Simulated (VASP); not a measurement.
Te2Pt, 6 atoms in the cell. The cell holds a slab with vacuum, 6 atoms: a = 3.974 Å, b = 3.974 Å, c = 23.133 Å, α = 90.00°, β = 90.00°, γ = 120.00°. 

```yaml
Program: VASP 6.6.1
Task: single point
Functional: PBE
Dispersion: D3(BJ)
Potentials_or_basis: VASP PAW PBE potentials, release 64 (Pt, Te)
Cutoff: 400 eV
k_mesh: 9 × 9 × 1
Occupations: gaussian, width 0.05 eV
Spin: no spin polarisation
Dipole_correction: yes
Further_INCAR_settings: ALGO = Normal; EDIFF = 1e-06; NBANDS = 31; NELMDL = -8
```

Potentials or basis: VASP PAW PBE potentials, release 64 (Pt, Te).

Command:

```console
$ cat potpaw_PBE.64/Pt/POTCAR potpaw_PBE.64/Te/POTCAR > POTCAR
$ mpirun -np 1 vasp_std > vasp.out
```

Hardware: 1 thread of Intel Xeon 8481C, with other jobs on the host.

Q: How long does it take, and how much memory?

A: Run time: 4.2 min on 1 thread of Intel Xeon 8481C, with other jobs on the host, peak memory 0.38 GiB. Counts: scf iterations 26, k points 12.
